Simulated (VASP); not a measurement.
# HfB2 (P6/mmm) in VASP: further runs

Aim: see how the results for HfB2 move with the level of theory and the settings. Levels: PBEsol, PBE, LDA. Tasks: vibrations by perturbation theory, elastic constants.

Program: VASP 6.6.1. These are calculated values, not measurements. Logs are shortened: lines on timing, memory, paths and dates and some standing lists are left out, and cuts for length are marked.

## (1) The cell of the first run

It takes space group P6/mmm (No. 191, hexagonal). The conventional cell has a = 3.140 Å, b = 3.140 Å, c = 3.480 Å, α = 90.00°, β = 90.00°, γ = 120.00°. Within 3.3 Å of Hf (site symmetry 6/mmm) lie 12 B at 2.51 Å and 6 Hf at 3.14 Å. Within 2.4 Å of B (site symmetry -6m2) lie 3 B at 1.81 Å.

## (2) Vibrations by perturbation theory, PBEsol

INCAR reads:

```
ALGO     = Normal         # electronic algorithm
EDIFF    = 1E-8           # SCF threshold, eV
ENCUT    = 520            # plane-wave cutoff, eV
GGA      = PS             # functional
IBRION   = 8              # ionic algorithm
ISIF     = 2              # what is computed and relaxed
ISMEAR   = -1             # smearing method
LASPH    = True           # aspherical terms in the spheres
LCHARG   = False          # write CHGCAR
LREAL    = False          # projectors in reciprocal space
LWAVE    = False          # write WAVECAR
NELM     = 80             # most SCF steps
NSW      = 1              # ionic steps
PREC     = Accurate       # precision mode
SIGMA    = 0.05           # smearing width, eV
```

KPOINTS reads:

```
k-points
0
Gamma
  7 7 6
```

POSCAR reads:

```
HfB2
1.0
    3.1400000000      0.0000000000      0.0000000000
   -1.5700000000      2.7193197679      0.0000000000
    0.0000000000      0.0000000000      3.4800000000
Hf B
1 2
Direct
    0.0000000000      0.0000000000      0.0000000000
    0.6666666667      0.3333333333      0.5000000000
    0.3333333333      0.6666666667      0.5000000000
```

Potentials or basis: VASP PAW PBE potentials, release 64 (Hf_pv, B).

Launch:

```
$ cat potpaw_PBE.64/Hf_pv/POTCAR potpaw_PBE.64/B/POTCAR > POTCAR
$ mpirun -np 1 vasp_std > vasp.out
```

OUTCAR:

```text
EDIFF = 1E-8
   ENCUT = 520
   GGA = PS
   IBRION = 8
   ISIF = 2
   ISMEAR = -1
   LASPH = True
   LREAL = False
   NELM = 80
   NSW = 1
   PREC = Accurate

 ion  position               nearest neighbor table
   1  0.000  0.000  0.000-   2 2.51   3 2.51   2 2.51   3 2.51   2 2.51   2 2.51   3 2.51   3 2.51
                             2 2.51   2 2.51   3 2.51   3 2.51
   2  0.667  0.333  0.500-   3 1.81   3 1.81   3 1.81   1 2.51   1 2.51   1 2.51   1 2.51   1 2.51
                             1 2.51
   3  0.333  0.667  0.500-   2 1.81   2 1.81   2 1.81   1 2.51   1 2.51   1 2.51   1 2.51   1 2.51
                             1 2.51

  LATTYP: Found a hexagonal cell.
 ALAT       =     3.1400000000
 C/A-ratio  =     1.1082802548

  Lattice vectors:

 A1 = (   3.1400000000,   0.0000000000,   0.0000000000)
 A2 = (  -1.5700000000,   2.7193197679,   0.0000000000)
 A3 = (   0.0000000000,   0.0000000000,   3.4800000000)

Analysis of symmetry for initial positions (statically):
=====================================================================
 Subroutine PRICEL returns:
 Original cell was already a primitive cell.

 Routine SETGRP: Setting up the symmetry group for a
 hexagonal supercell.

 Subroutine GETGRP returns: Found 24 space group operations
 (whereof 24 operations were pure point group operations)
 out of a pool of 24 trial point group operations.

The static configuration has the point symmetry D_6h.

Analysis of symmetry for dynamics (positions and initial velocities):
=====================================================================
 Subroutine PRICEL returns:
 Original cell was already a primitive cell.

 Routine SETGRP: Setting up the symmetry group for a
 hexagonal supercell.

 Subroutine GETGRP returns: Found 24 space group operations
 (whereof 24 operations were pure point group operations)
 out of a pool of 24 trial point group operations.

The dynamic configuration has the point symmetry D_6h.

 Subroutine INISYM returns: Found 24 space group operations
 (whereof 24 operations are pure point group operations),
 and found     1 'primitive' translations

----------------------------------------------------------------------------------------

                                     Primitive cell

  volume of cell :      29.7146

  direct lattice vectors                    reciprocal lattice vectors
     3.140000000  0.000000000  0.000000000     0.318471338  0.183869512  0.000000000
    -1.570000000  2.719319768  0.000000000     0.000000000  0.367739025  0.000000000
     0.000000000  0.000000000  3.480000000     0.000000000  0.000000000  0.287356322

  length of vectors
     3.140000000  3.140000000  3.480000000     0.367739025  0.367739025  0.287356322

  position of ions in fractional coordinates (direct lattice)
     0.000000000  0.000000000  0.000000000
     0.666666667  0.333333333  0.500000000
     0.333333333  0.666666667  0.500000000

  ion indices of the primitive-cell ions
   primitive index   ion index
                 1           1
                 2           2
                 3           3

----------------------------------------------------------------------------------------

 KPOINTS: k-points

Automatic generation of k-mesh.
 Grid dimensions read from file:
 generate k-points for:    7    7    6

 Generating k-lattice:

  Cartesian coordinates                     Fractional coordinates (reciprocal lattice)
[... 106 lines left out ...]
  free energy    TOTEN  =       -27.85268717 eV

  energy without entropy =      -27.84985346  energy(sigma->0) =      -27.85127032

 E-fermi :   7.3469     XC(G=0): -12.6818

 val. band max:        7.3402200217   @ k =   0.4286   0.1429   0.0000
 cond. band min:       7.5179976801   @ k =   0.1429   0.1429   0.1667
 fundamental gap:      0.1777776583
 Fermi energy:         7.3469438598

 k-point     1 :       0.0000    0.0000    0.0000
  band No.  band energies     occupation
      1     -23.0257      2.00000
      2     -22.5156      2.00000
      3     -22.5156      2.00000
      4      -6.1748      2.00000
      5       4.5113      2.00000
      6       4.6626      2.00000
      7       4.6626      2.00000
      8       4.7980      2.00000
      9      11.5441      0.00000
     10      11.5441      0.00000
     11      12.2161      0.00000
     12      12.2162      0.00000
[... 331 lines left out ...]
 k-point    24 :       0.2857    0.2857    0.3333
  band No.  band energies     occupation
      1     -23.1039      2.00000
      2     -23.0551      2.00000
      3     -22.9094      2.00000
      4      -2.0432      2.00000
      5      -0.6259      2.00000
      6       1.5185      2.00000
      7       4.2329      2.00000
      8       4.5757      2.00000
      9      11.2757      0.00000
     10      12.7694      0.00000
     11      12.9741      0.00000
     12      14.1125      0.00000

 [... further k-points ...]

------------------------ aborting loop because EDIFF is reached ----------------------------------------

  FORCE on cell =-STRESS in cart. coord.  units (eV):
  Direction    XX          YY          ZZ          XY          YZ          ZX
  --------------------------------------------------------------------------------------
  -------------------------------------------------------------------------------------
  Total       -0.7262555     -0.7262555     -1.0222914      0.0000000      0.0000000      0.0000000
  in kB      -39.1589335    -39.1589335    -55.1208753      0.0000000      0.0000000      0.0000000
  external PRESSURE =     -44.4795808 kB  Pullay stress =       0.0000000 kB

 VOLUME and BASIS-vectors are now :
 -----------------------------------------------------------------------------
  energy-cutoff  :      520.00
  volume of cell :       29.71
      direct lattice vectors                 reciprocal lattice vectors
     3.140000000  0.000000000  0.000000000     0.318471338  0.183869512  0.000000000
    -1.570000000  2.719319768  0.000000000     0.000000000  0.367739025  0.000000000
     0.000000000  0.000000000  3.480000000     0.000000000  0.000000000  0.287356322

 POSITION                                       TOTAL-FORCE (eV/Angst)
 -----------------------------------------------------------------------------------
      0.00000      0.00000      0.00000         0.000000      0.000000      0.000000
      1.57000      0.90644      1.74000         0.000000     -0.000000      0.000000
     -0.00000      1.81288      1.74000        -0.000000      0.000000      0.000000
 -----------------------------------------------------------------------------------
    total drift:                               -0.000000      0.000000      0.000000

  FREE ENERGIE OF THE ION-ELECTRON SYSTEM (eV)
  ---------------------------------------------------
  free  energy   TOTEN  =       -27.8526871726 eV

  energy  without entropy=      -27.8498534646  energy(sigma->0) =      -27.85127032

[... ionic steps 2 to 3 ...]

--------------------------------------- Ionic step        4  -------------------------------------------

------------------------ aborting loop because EDIFF is reached ----------------------------------------
[... 11 lines left out ...]
[... ionic steps 8 to 8 ...]

--------------------------------------- Ionic step        9  -------------------------------------------

 Free energy of the ion-electron system (eV)
  ---------------------------------------------------
  ---------------------------------------------------
  free energy    TOTEN  =        -0.04525508 eV

  energy without entropy =       -0.04525508

------------------------ aborting loop because EDIFF is reached ----------------------------------------

 INTERNAL STRAIN TENSOR  FOR ION    2  DIRECTION 3   (eV/Angst):
 -----------------------------------------------------------------------------
    -0.00783 -0.00000  0.00000
     0.00000 -0.00783  0.00000
     0.00000 -0.00000  0.01400

 INTERNAL STRAIN TENSOR FOR ION    3 for displacements in x,y,z  (eV/Angst):
          X           Y           Z          XY          YZ          ZX
  --------------------------------------------------------------------------------
  x     0.00000     0.00000     0.00000     1.95291     0.00000     0.00000
  y     1.95291    -1.95291    -0.00000    -0.00000     0.00000     0.00000
  z     0.00000     0.00000     0.00000     0.00000     0.00000     0.00000

 SECOND DERIVATIVES (NOT SYMMETRIZED)
 ------------------------------------
               1X          1Y          1Z          2X          2Y          2Z          3X          3Y          3Z
  1X   -13.519591    0.000000    0.000000    6.759796    0.000000    0.000000    6.759796    0.000000    0.000000
  1Y     0.000000  -13.519591    0.000000    0.000000    6.759796    0.000000    0.000000    6.759796    0.000000
  1Z     0.000000    0.000000  -14.770089    0.000000    0.000000    7.385045    0.000000    0.000000    7.385045
  2X     6.762507    0.000000    0.000000  -15.811875   -0.000000    0.000000    9.049368   -0.000000    0.000000
  2Y     0.000000    6.762507    0.000000    0.000000  -15.811875    0.000000   -0.000000    9.049368    0.000000
  2Z     0.000000    0.000000    7.389186    0.000000    0.000000   -9.023179    0.000000    0.000000    1.633993
  3X     6.762507    0.000000    0.000000    9.049368   -0.000000    0.000000  -15.811875   -0.000000    0.000000
  3Y     0.000000    6.762507    0.000000   -0.000000    9.049368    0.000000    0.000000  -15.811875    0.000000
  3Z     0.000000    0.000000    7.389186    0.000000    0.000000    1.633993    0.000000    0.000000   -9.023179

 Eigenvectors and eigenvalues of the dynamical matrix
 ----------------------------------------------------

   1 f  =   23.707142 THz   148.956369 2PiTHz  790.785153 cm-1    98.044819 meV
             X         Y         Z           dx          dy          dz
      0.000000  0.000000  0.000000    -0.000000   -0.000000   -0.000000
      1.570000  0.906440  1.740000    -0.000007   -0.707107   -0.000000
     -0.000000  1.812880  1.740000     0.000007    0.707107    0.000000
[... 43 lines left out ...]
   9 f/i=    0.001190 THz     0.007480 2PiTHz    0.039711 cm-1     0.004924 meV
             X         Y         Z           dx          dy          dz
      0.000000  0.000000  0.000000     0.000000   -0.000000   -0.944460
      1.570000  0.906440  1.740000     0.000000   -0.000000   -0.232374
     -0.000000  1.812880  1.740000     0.000000   -0.000000   -0.232374

--------------------------------------------------------------------------------------------------------

 ELASTIC MODULI CONTR FROM IONIC RELAXATION (kBar)
 Direction    XX          YY          ZZ          XY          YZ          ZX
 --------------------------------------------------------------------------------
 XX         -16.5430     16.5430      0.0000     -0.0000      0.0000      0.0000
 YY          16.5430    -16.5430     -0.0000      0.0000     -0.0000      0.0000
 ZZ           0.0000     -0.0000     -0.0000      0.0000     -0.0000      0.0000
 XY          -0.0000      0.0000      0.0000    -16.5430      0.0000      0.0000
 YZ           0.0000     -0.0000     -0.0000      0.0000     -0.0000      0.0000
 ZX           0.0000      0.0000      0.0000      0.0000      0.0000      0.0000
 --------------------------------------------------------------------------------
```

It took 2.2 min on 1 thread of Intel Xeon Platinum 8488C (Sapphire Rapids), shared host; peak memory 0.23 GiB.

Results:

```yaml
Highest_phonon_frequency_at_Γ: 791 cm⁻¹
```

Phonon frequencies in cm⁻¹ (negative: imaginary):
| q point | frequencies |
| --- | --- |
| (0.000, 0.000, 0.000) | 0 0 0 437 437 456 518 791 791 |

Caveat: the cell stands under pressure or tension, which shifts response properties; the PAW data sets were made with another functional, which shifts forces and pressure a little; spin-orbit coupling is left out, which moves the levels of the heavy elements.

## (3) Elastic constants, PBE

INCAR reads:

```
ALGO = Normal ; EDIFF = 1E-8
ENCUT = 600 ; GGA = PE
IBRION = 6 ; ISIF = 3
ISMEAR = -1 ; LASPH = T
LCHARG = T ; LREAL = F
LWAVE = F ; NELM = 80
NFREE = 2 ; NSW = 1
POTIM = 0.015 ; PREC = Accurate
SIGMA = 0.05
```

KPOINTS is that of step 2.

POSCAR is that of step 2.

Potentials or basis: VASP PAW PBE potentials, release 64 (Hf_pv, B).

Launch:

```
$ cat potpaw_PBE.64/Hf_pv/POTCAR potpaw_PBE.64/B/POTCAR > POTCAR
$ mpirun -np 1 vasp_std > vasp.out
```

It took 5.2 min on 1 thread of Intel Xeon Platinum 8488C (Sapphire Rapids), shared host; peak memory 0.23 GiB.

Results (log left out):

- Voigt bulk modulus: 258 GPa
- Highest phonon frequency at Γ: 789 cm⁻¹

Phonon frequencies in cm⁻¹ (negative: imaginary):
| q point | frequencies |
| --- | --- |
| (0.000, 0.000, 0.000) | 0 0 0 438 438 463 516 789 789 |

Elastic tensor in Voigt notation (GPa, in the Cartesian axes of the cell as first typed):
```
607  65 130   0   0   0
 65 607 130   0   0   0
130 130 452   0   0   0
  0   0   0 266   0   0
  0   0   0   0 266   0
  0   0   0   0   0 271
```

Clamped-ion elastic tensor (GPa):
```
610  63 130   0   0   0
 63 610 130   0   0   0
130 130 452   0   0   0
  0   0   0 266   0   0
  0   0   0   0 266   0
  0   0   0   0   0 273
```

Note on the elastic constants: the cell is under a pressure of 1.0 GPa, the mean of the first three numbers on OUTCAR's first "in kB" line. That line isn't among those quoted here. By the convention of its IBRION = 6 tables, VASP leaves the pressure out of the nine constants of the upper-left block (C11, C12, …, C33). The slopes of stress against strain, which give the moduli and decide stability, include it. So 1.0 GPa was added to those nine, and the others, such as C44, are unchanged. That makes C11 607 GPa in place of 606, and the Voigt bulk modulus 258 GPa in place of 257.

Caveat: spin-orbit coupling is left out, which moves the levels of the heavy elements.

## (4) Elastic constants, LDA

INCAR reads:

```
PREC     = Accurate       # precision mode
ENCUT    = 600            # plane-wave cutoff, eV
EDIFF    = 1E-8           # SCF threshold, eV
ISMEAR   = -1             # smearing method
SIGMA    = 0.05           # smearing width, eV
LREAL    = False          # projectors in reciprocal space
LASPH    = True           # aspherical terms in the spheres
NELM     = 100            # most SCF steps
ALGO     = Normal         # electronic algorithm
ISIF     = 3              # what is computed and relaxed
LWAVE    = False          # write WAVECAR
LCHARG   = True           # write CHGCAR
GGA      = CA             # functional
IBRION   = 6              # ionic algorithm
NFREE    = 2            
POTIM    = 0.015          # step
NSW      = 1              # ionic steps
```

KPOINTS reads:

```
Automatic mesh
0
Gamma
  7 7 6
```

POSCAR is that of step 3.

Potentials or basis: VASP PAW LDA potentials, release 64 (Hf_pv, B).

Launch:

```
$ cat potpaw_LDA.64/Hf_pv/POTCAR potpaw_LDA.64/B/POTCAR > POTCAR
$ mpirun -np 1 vasp_std > vasp.out
```

Run time: 9 min. Hardware: 1 thread of Intel Xeon Platinum 8259CL at 2.50GHz (Skylake/Cascade Lake), shared host; peak memory 0.23 GiB.

It converged, with:

```yaml
Voigt_bulk_modulus: 240 GPa
Highest_phonon_frequency_at_Γ: 773 cm⁻¹
```

Phonon frequencies in cm⁻¹ (negative: imaginary):
| q point | frequencies |
| --- | --- |
| (0.000, 0.000, 0.000) | 0 0 0 431 431 446 518 773 773 |

Elastic tensor in Voigt notation (GPa, in the Cartesian axes of the cell as first typed):
```
582  52 114   0   0   0
 52 582 114   0   0   0
114 114 431   0   0   0
  0   0   0 258   0   0
  0   0   0   0 258   0
  0   0   0   0   0 265
```

Clamped-ion elastic tensor (GPa):
```
585  49 114   0   0   0
 49 585 114   0   0   0
114 114 431   0   0   0
  0   0   0 258   0   0
  0   0   0   0 258   0
  0   0   0   0   0 268
```

Note on the elastic constants: here the pressures along x, y and z are −9.5, −9.5 and −10.1 GPa, so each of the nine constants of the upper-left block (C11, C12, …, C33) had the mean of the pressures along its two axes added. For a stress that isn't hydrostatic this is approximate, and the constants may still be off by about 0.6 GPa. That makes C11 582 GPa in place of 592, and the Voigt bulk modulus 240 GPa in place of 249.

Caveat: the cell is under stress, which shifts elastic constants; spin-orbit coupling is left out, which moves the levels of the heavy elements.
